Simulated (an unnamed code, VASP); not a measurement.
## Ni: VASP beside the unnamed code

```xyz
1
Lattice="-1.3768 1.3768 1.3837 1.3768 -1.3768 1.3837 1.3906 1.3906 -1.3837" Properties=species:S:1:pos:R:3 pbc="T T T"
Ni    0.0000    0.0000    0.0000
```

Alike in both runs: task single point; functional LDA; k mesh 17 × 17 × 17; occupations fermi-dirac, width 0.05 eV; collinear spin.

|  | VASP | unnamed code |
| --- | --- | --- |
| version | VASP 6.6.1 | unnamed code |
| potentials or method | VASP PAW LDA potentials, release 64 (Ni), cutoff 520 eV | plane waves, PAW |
| valence electrons in the cell | 10 | 18 |

The unnamed code gave:

| Item | Value |
| --- | --- |
| pressure (GPa) | -10.7 |
| traceless stress, the component that is largest in VASP (GPa) | -1.51 |
| net moment per atom (μB) | 0.47 |
| size of the moment on the site where the two differ most (μB) | 0.49 |

Q: Estimate VASP's values.

A: Pressure (GPa): -10.9; traceless stress, the component that is largest in VASP (GPa): -1.49; net moment per atom (μB): 0.41; size of the moment on the site where the two differ most (μB): 0.41.

LDA's correlation is that of Perdew and Zunger in VASP and of Perdew and Wang (1992) in the unnamed code. Site moments also hang on the region over which each program counts them. VASP's potentials hold 10 valence electrons a cell and the unnamed code's 18, so a difference there can come from the potentials and not from the codes. The unnamed code's warnings: stress scf threshold loose.
